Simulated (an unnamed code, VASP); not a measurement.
Two plane-wave programs on LiRh

```
Li Rh
1.0
     2.60246    0.00000    0.00000
    -1.30123    2.25380    0.00000
     0.00000    0.00000    4.25788
Li Rh
1 1
Direct
  0.00000 0.00000 0.50000
  0.66667 0.33333 0.00000
```

Alike in both runs: task electric field gradients; functional LDA; k mesh 18 × 18 × 10; occupations fermi-dirac, width 0.05 eV; collinear spin.

```csv
,VASP,unnamed code
version,VASP 6.6.1,unnamed code
potentials or method,"VASP PAW LDA potentials, release 64 (Li_sv, Rh_pv)","PAW with the unnamed code's default frozen-core files, scalar-relativistic"
plane-wave cutoff (eV),520,420
valence electrons in the cell,18,20
```

The unnamed code gave:

| Property | Result |
| --- | --- |
| net moment per atom (μB) | 0.00 |
| size of Vzz on the site where it differs most (V/Å²) | 6.8 |

**Question.** Estimate VASP's values.

**Answer.** net moment per atom (μB): 0.00; size of Vzz on the site where it differs most (V/Å²): 31.9.

LDA's correlation is that of Perdew and Zunger in VASP and of Perdew and Wang (1992) in the unnamed code. VASP's potentials hold 18 valence electrons a cell and the unnamed code's 20, so a difference there can come from the potentials and not from the codes. The unnamed code's warnings: seeded moment not kept.

Noted on VASP's run: the cutoff is under 1.25 times that of the potentials, so the pressure is a little rough.

Run times:

|  | VASP | unnamed code |
| --- | --- | --- |
| wall time | not given | 24 s |
| run on | 1 core | 1 thread |
| processor | Intel Xeon Platinum 8259CL (Skylake/Cascade Lake) | Arm Neoverse V1 |
| launch command | `mpirun -np 1 vasp_std > vasp.out` | `dft run input.yaml --threads 1 --pin off --max-ram 2048MiB --backend cpu --events-out ev --progress --plain --runs-dir out` |

Each run was timed once on a shared host, so it is rough. A run may also have computed things that aren't shown. The unnamed code was a development build.
